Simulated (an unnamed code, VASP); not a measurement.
## BaS: VASP beside the unnamed code

Contents of INCAR:

```
SYSTEM = BaS
PREC = Accurate
ENCUT = 500
EDIFF = 1E-6
ISMEAR = -1
SIGMA = 0.02
LREAL = .False.
LASPH = .True.
NELM = 120
ALGO = Normal
ISIF = 2
LWAVE = .False.
LCHARG = .True.
GGA = PE
LELF = .True.
LVHAR = .True.
NBANDS = 15
GGA_COMPAT = .False.
```

File KPOINTS:

```
Automatic mesh
0
Gamma
  6 6 6
  0 0 0
```

POSCAR

```
BaS
1.0
    0.0000000000      3.4391691825      3.6540279708
    3.4391691825      0.0000000000      3.6540279708
    3.4391691825      3.4391691825      0.0000000000
Ba S
1 1
Direct
    0.0000000000      0.0000000000      0.0000000000
    0.2500000000      0.2500000000      0.2500000000
```

Input for the unnamed code:

```yaml
crystal:
  lattice:
    - [0.0, 3.4391691825, 3.6540279708]
    - [3.4391691825, 0.0, 3.6540279708]
    - [3.4391691825, 3.4391691825, 0.0]
  atoms:
    - { symbol: Ba, position: [0.0, 0.0, 0.0] }
    - { symbol: S, position: [0.25, 0.25, 0.25] }
kpoints:
  mp_grid: { grid: [6, 6, 6] }
  band_path:
    path:
      - [0.0, 0.0, 0.0]
      - [-0.5, -0.5, 0.0]
      - [-0.375, -0.375, 0.25]
      - [-0.375, 0.0, 0.375]
      - [0.0, 0.0, 0.5]
      - [-0.5, -0.25, 0.25]
      - [0.3125, -0.5, -0.1875]
    npoints: 1
hamiltonian:
  xc: pbe
scf:
  occupations: { method: fermi_dirac, width: 0.02 }
  n_extra_bands: 4
output:
  forces: true
  stress: true
  eigenvalues: true
```

Change from the starting cell: epitaxial_xy strain -2.3%.

Alike in both runs: task single point; functional PBE; k mesh 6 × 6 × 6; occupations fermi-dirac, width 0.02 eV; no spin polarisation.

```csv
,VASP,unnamed code
version,VASP 6.6.1,unnamed code
potentials or method,"VASP PAW PBE potentials, release 64 (Ba_sv, S)","plane waves, PAW"
plane-wave cutoff (eV),500,420
valence electrons in the cell,16,16
```

VASP gave:

| Quantity | Value |
| --- | --- |
| gap on the k mesh at the Fermi level (eV) | 2.74 |
| pressure (GPa) | 0.6 |
| traceless stress, the component that is largest in VASP (GPa) | -0.19 |

Which values does the unnamed code return?

gap on the k mesh at the Fermi level (eV): 2.73; pressure (GPa): 0.1; traceless stress, the component that is largest in VASP (GPa): -0.21.

With one functional, cell and mesh, what is left measures potentials, basis and numerics.

Spin-orbit coupling is off throughout.

Run times:

|  | VASP | unnamed code |
| --- | --- | --- |
| wall time | not given | 6 s |
| run on | 1 core | 4 threads |
| processor | Intel Xeon Platinum 8488C (Sapphire Rapids) | not recorded |
| launch command | `mpirun -np 1 vasp_std > vasp.out` | `dft run input.yaml --threads 4 --pin off --max-ram 3686MiB --backend cpu --events-out ev --progress --plain --runs-dir out` |

Each run was timed once on a host shared with other jobs, which can slow it. A time includes anything else that the run computed. The unnamed code was a development build.
